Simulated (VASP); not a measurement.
# PF2 in VASP: single point with PBE+D3(BJ)

Aim: the single point of PF2 with PBE+D3(BJ).

All numbers are computed with VASP 6.6.1; they aren't measurements. Logs are shortened: lines on timing, memory, paths and dates and some standing lists are left out, and cuts for length are marked.

## Step 1: The cell of the first run

The cell holds a slab with vacuum, 3 atoms: a = 2.303 Å, b = 2.303 Å, c = 12.538 Å, α = 90.00°, β = 90.00°, γ = 120.00°.

The cell was generated, and may not be a known phase.

## Step 2: Single point, PBE+D3(BJ)

INCAR reads:

```
SYSTEM = PF2
PREC = Accurate
ENCUT = 520
EDIFF = 1E-6
ISMEAR = 0
SIGMA = 0.1
LREAL = .FALSE.
LASPH = .TRUE.
NELM = 80
ALGO = Normal
ISIF = 2
LWAVE = .FALSE.
LCHARG = .TRUE.
GGA = PE
IVDW = 12
LELF = .TRUE.
LVHAR = .TRUE.
NBANDS = 16
```

KPOINTS reads:

```
Automatic mesh
0
G
  12 12 2
  0 0 0
```

POSCAR reads:

```
PF2
1.0
    2.3031182100      0.0000000000      0.0000000000
   -1.1515591000      1.9945588700      0.0000000000
    0.0000000000      0.0000000000     12.5383331800
P F
1 2
Direct
    0.0000000000      0.0000000000      0.0000000000
    0.3333333300      0.6666666700      0.0894929800
    0.3333333300      0.6666666700      0.9105070200
```

Potentials or basis: VASP PAW PBE potentials, release 64 (P, F).

Run with:

```bash
> cat potpaw_PBE.64/P/POTCAR potpaw_PBE.64/F/POTCAR > POTCAR
> mpirun -np 1 vasp_std > vasp.out
```

OUTCAR:

```text
SYSTEM = PF2
   PREC = Accurate
   ENCUT = 520
   EDIFF = 1E-6
   ISMEAR = 0
   LREAL = .FALSE.
   LASPH = .TRUE.
   NELM = 80
   ISIF = 2
   GGA = PE
   IVDW = 12
 IVDW          = 12

 ion  position               nearest neighbor table
   1  0.000  0.000  0.000-   2 1.74   3 1.74   2 1.74   3 1.74   2 1.74   3 1.74
   2  0.333  0.667  0.089-   1 1.74   1 1.74   1 1.74
   3  0.333  0.667  0.911-   1 1.74   1 1.74   1 1.74

  LATTYP: Found a hexagonal cell.
 ALAT       =     2.3031182100
 C/A-ratio  =     5.4440684484

  Lattice vectors:

 A1 = (   2.3031182100,   0.0000000000,   0.0000000000)
 A2 = (  -1.1515591000,   1.9945588700,   0.0000000000)
 A3 = (   0.0000000000,   0.0000000000,  12.5383331800)

Analysis of symmetry for initial positions (statically):
=====================================================================
 Subroutine PRICEL returns:
 Original cell was already a primitive cell.

 Routine SETGRP: Setting up the symmetry group for a
 hexagonal supercell.

 Subroutine GETGRP returns: Found 12 space group operations
 (whereof 12 operations were pure point group operations)
 out of a pool of 24 trial point group operations.

The static configuration has the point symmetry D_3h.

Analysis of symmetry for dynamics (positions and initial velocities):
=====================================================================
 Subroutine PRICEL returns:
 Original cell was already a primitive cell.

 Routine SETGRP: Setting up the symmetry group for a
 hexagonal supercell.

 Subroutine GETGRP returns: Found 12 space group operations
 (whereof 12 operations were pure point group operations)
 out of a pool of 24 trial point group operations.

The dynamic configuration has the point symmetry D_3h.

 Subroutine INISYM returns: Found 12 space group operations
 (whereof 12 operations are pure point group operations),
 and found     1 'primitive' translations

----------------------------------------------------------------------------------------

                                     Primitive cell

  volume of cell :      57.5974

  direct lattice vectors                    reciprocal lattice vectors
     2.303118210  0.000000000  0.000000000     0.434193953  0.250681996  0.000000000
    -1.151559100  1.994558870  0.000000000     0.000000000  0.501363993  0.000000000
     0.000000000  0.000000000 12.538333180     0.000000000  0.000000000  0.079755418

  length of vectors
     2.303118210  2.303118201 12.538333180     0.501363991  0.501363993  0.079755418

  position of ions in fractional coordinates (direct lattice)
     0.000000000  0.000000000  0.000000000
     0.333333330  0.666666670  0.089492980
     0.333333330  0.666666670  0.910507020

  ion indices of the primitive-cell ions
   primitive index   ion index
                 1           1
                 2           2
                 3           3

----------------------------------------------------------------------------------------

 KPOINTS: Automatic mesh

Automatic generation of k-mesh.
 Grid dimensions read from file:
 generate k-points for:   12   12    2

 Generating k-lattice:

  Cartesian coordinates                     Fractional coordinates (reciprocal lattice)
     0.036182829  0.020890166  0.000000000     0.083333333  0.000000000  0.000000000
     0.000000000  0.041780333  0.000000000     0.000000000  0.083333333  0.000000000
     0.000000000  0.000000000  0.039877709     0.000000000  0.000000000  0.500000000

  Length of vectors
     0.041780333  0.041780333  0.039877709

  Shift w.r.t. Gamma in fractional coordinates (k-lattice)
     0.000000000  0.000000000  0.000000000

 Subroutine IBZKPT returns following result:
 ===========================================

 Found     38 irreducible k-points:

 Following reciprocal coordinates:
            Coordinates               Weight
  0.000000  0.000000  0.000000      1.000000
  0.083333 -0.000000  0.000000      6.000000
  0.166667  0.000000  0.000000      6.000000
  0.250000 -0.000000  0.000000      6.000000
  0.333333  0.000000  0.000000      6.000000
  0.416667  0.000000  0.000000      6.000000
[... 16 lines left out ...]
  0.250000 -0.000000  0.500000      6.000000
  0.333333  0.000000  0.500000      6.000000
 [... further k-points ...]
   k-points           NKPTS =     38   k-points in BZ     NKDIM =     38   number of bands    NBANDS=     16
   number of dos      NEDOS =    301   number of ions     NIONS =      3
   total plane-waves  NPLWV =  31104
   dimension x,y,z NGX =    18 NGY =   18 NGZ =   96
   dimension x,y,z NGXF=    36 NGYF=   36 NGZF=  192
   ions per type =               1   2
   NGX,Y,Z   is equivalent  to a cutoff of  12.99, 12.99, 12.73 a.u.
   NGXF,Y,Z  is equivalent  to a cutoff of  25.99, 25.99, 25.46 a.u.
 SYSTEM =  PF2
   PREC   = accura    normal or accurate (medium, high low for compatibility)
   ISTART =      0    job   : 0-new  1-cont  2-samecut
   ICHARG =      2    charge: 1-file 2-atom 10-const
   ISPIN  =      1    spin polarized calculation?
   LNONCOLLINEAR =      F non collinear calculations
   LSORBIT =      F    spin-orbit coupling
   LASPH  =      T    aspherical Exc in radial PAW
   ENCUT  =  520.0 eV  38.22 Ry    6.18 a.u.   4.28  4.28 23.31*2*pi/ulx,y,z
   NELM   =     80;   NELMIN=  2; NELMDL= -5     # of ELM steps
   EDIFF  = 0.1E-05   stopping-criterion for ELM
   LREAL  =      F    real-space projection
   EDIFFG = 0.1E-04   stopping-criterion for IOM
   NSW    =      0    number of steps for IOM
   IBRION =     -1    ionic relax: 0-MD 1-quasi-New 2-CG
   NFREE  =      0    steps in history (QN), initial steepest desc. (CG)
   ISIF   =      2    stress and relaxation
   ISYM   =      2    0-nonsym 1-usesym 2-fastsym
   POTIM  = 0.5000    time-step for ionic-motion
   TEBEG  =    0.0;   TEEND  =   0.0 temperature during run
   PSTRESS=    0.0 pullay stress
   NELECT =      19.0000    total number of electrons
   NUPDOWN=      -1.0000    fix difference up-down
   EMIN   =  10.00;   EMAX   =-10.00  energy-range for DOS
   EFERMI =   0.00;   METHOD = LEGACY
   ISMEAR =     0;   SIGMA  =   0.10  broadening in eV -4-tet -1-fermi 0-gaus
   EFERMI_NEDOS =   21; number of points for ismear=-14 and -15
   IALGO  =     38    algorithm
   IMIX   =      4    mixing-type and parameters
     AMIX     =   0.40;   BMIX     =  1.00
     AMIX_MAG =   1.60;   BMIX_MAG =  1.00
  volume/ion in A,a.u.               =      19.20       129.56
  Fermi-wavevector in a.u.,A,eV,Ry     =   1.131163  2.137588 17.409049  1.279529
  Thomas-Fermi vector in A             =   2.267861
   LORBIT       =      0    0 simple, 1 ext, 2 COOP (PROOUT), +10 PAW based schemes
   GGA     = PE    functional components
   LHFCALC =     F    Hartree Fock is set to
   AEXX    =    0.0000 exact exchange contribution
   IVDW    =    12    specifies the selected vdW correction
   LEPSILON=     F    determine dielectric tensor
   LRPA    =     F    only Hartree local field effects (RPA)
 non-spin polarized calculation
 Gauss-broadening in eV      SIGMA  =   0.10
  energy-cutoff  :      520.00
  volume of cell :       57.60
 maximum number of plane-waves:      1589
 NGX is ok and might be reduce to    18

 number of electron      18.9999992 magnetization

 Free energy of the ion-electron system (eV)
  ---------------------------------------------------
  ext. energy  EPLUGINS =         0.00000000
  ---------------------------------------------------
  free energy    TOTEN  =        -3.12263037 eV

  energy without entropy =       -3.12005328  energy(sigma->0) =       -3.12134182

 E-fermi :   4.2611     XC(G=0):  -5.4873

 val. band max:        4.1553834754   @ k =   0.2500   0.2500   0.5000
 cond. band min:       4.3123526967   @ k =   0.3333   0.0000   0.0000
 fundamental gap:      0.1569692212
 Fermi energy:         4.2610824863

 k-point     1 :       0.0000    0.0000    0.0000
  band No.  band energies     occupation
      1     -30.2318      2.00000
      2     -28.0994      2.00000
      3     -13.7396      2.00000
      4      -7.8229      2.00000
      5      -5.9466      2.00000
      6      -5.9466      2.00000
[... 8 lines left out ...]
     15      11.5034      0.00000
     16      12.5883      0.00000

 k-point     2 :       0.0833   -0.0000    0.0000
  band No.  band energies     occupation
      1     -30.0884      2.00000
      2     -27.9856      2.00000
      3     -13.6188      2.00000
      4      -7.7380      2.00000
      5      -6.6819      2.00000
      6      -6.0680      2.00000
[... 8 lines left out ...]
     15      10.7535      0.00000
     16      12.3147      0.00000

 k-point     3 :       0.1667    0.0000    0.0000
  band No.  band energies     occupation
      1     -29.6765      2.00000
      2     -27.6610      2.00000
      3     -13.2963      2.00000
      4      -8.3067      2.00000
      5      -7.5382      2.00000
      6      -7.0406      2.00000
[... 8 lines left out ...]
     15      11.3387      0.00000
     16      11.7589      0.00000

 k-point     4 :       0.2500   -0.0000    0.0000
  band No.  band energies     occupation
      1     -29.0554      2.00000
      2     -27.1801      2.00000
      3     -12.9686      2.00000
      4      -9.9972      2.00000
      5      -8.7304      2.00000
      6      -7.1082      2.00000
[... 8 lines left out ...]
     15      11.2046      0.00000
     16      12.3013      0.00000
[... 324 lines left out ...]
 k-point    22 :       0.1667    0.0000    0.5000
  band No.  band energies     occupation
      1     -29.6763      2.00000
      2     -27.6610      2.00000
      3     -13.2962      2.00000
      4      -8.3066      2.00000
      5      -7.5382      2.00000
      6      -7.0406      2.00000
[... 8 lines left out ...]
     15      10.9897      0.00000
     16      11.7590      0.00000

 k-point    23 :       0.2500   -0.0000    0.5000
  band No.  band energies     occupation
      1     -29.0555      2.00000
      2     -27.1803      2.00000
      3     -12.9686      2.00000
      4      -9.9972      2.00000
      5      -8.7305      2.00000
      6      -7.1082      2.00000
[... 8 lines left out ...]
     15      11.2044      0.00000
     16      11.8647      0.00000

 k-point    24 :       0.3333    0.0000    0.5000
  band No.  band energies     occupation
      1     -28.3451      2.00000
      2     -26.6447      2.00000
      3     -13.2861      2.00000
      4     -10.8023      2.00000
      5     -10.2210      2.00000
      6      -7.1742      2.00000
[... 8 lines left out ...]
     15      11.4590      0.00000
     16      12.5135      0.00000

 [... further k-points ...]

------------------------ aborting loop because EDIFF is reached ----------------------------------------

 Edisp (eV)   -0.50700

 E8    (eV) :    -0.1753

  FORCE on cell =-STRESS in cart. coord.  units (eV):
  Direction    XX          YY          ZZ          XY          YZ          ZX
  --------------------------------------------------------------------------------------
  -------------------------------------------------------------------------------------
  Total      26.22086    26.22086    34.87257     0.00000     0.00000     0.00000
  in kB     729.38116   729.38116   970.04455     0.00000     0.00000     0.00000
  external pressure =      809.60 kB  Pullay stress =        0.00 kB

 VOLUME and BASIS-vectors are now :
 -----------------------------------------------------------------------------
  energy-cutoff  :      520.00
  volume of cell :       57.60
      direct lattice vectors                 reciprocal lattice vectors
     2.303118210  0.000000000  0.000000000     0.434193953  0.250681996  0.000000000
    -1.151559100  1.994558870  0.000000000     0.000000000  0.501363993  0.000000000
     0.000000000  0.000000000 12.538333180     0.000000000  0.000000000  0.079755418

 POSITION                                       TOTAL-FORCE (eV/Angst)
 -----------------------------------------------------------------------------------
      0.00000      0.00000      0.00000         0.000000      0.000000      0.000000
     -0.00000      1.32971      1.12209        -0.000000      0.000000     15.600954
     -0.00000      1.32971     11.41624         0.000000      0.000000    -15.600954
 -----------------------------------------------------------------------------------
    total drift:                                0.000041     -0.000023      0.000000

  FREE ENERGIE OF THE ION-ELECTRON SYSTEM (eV)
  ---------------------------------------------------
  free  energy   TOTEN  =        -3.6296310828 eV

  energy  without entropy=       -3.6270539909  energy(sigma->0) =       -3.62834254
```

Wall time 42 s (1 thread of Intel Xeon Platinum 8259CL at 2.50GHz (Skylake/Cascade Lake), shared host); peak memory 0.19 GiB.

What came out:

```
Free energy                : -3.6296 eV
Largest force              : 15.601 eV/Å
Band gap on the k mesh     : zero (an odd number of electrons rules out a gap without spin polarisation)
Dispersion energy per atom : -0.169 eV
```

Forces in eV/Å, atoms in the order of the input:
```
P     0.000   0.000   0.000
F     0.000   0.000  15.601
F     0.000   0.000 -15.601
```

Caveat: there is no dipole correction, which matters where the two faces differ; an odd number of electrons without spin polarisation forces a metal; a magnetic or distorted state may lie lower.

The gap in the log of VASP goes by the Fermi energy; the results here count the filled bands.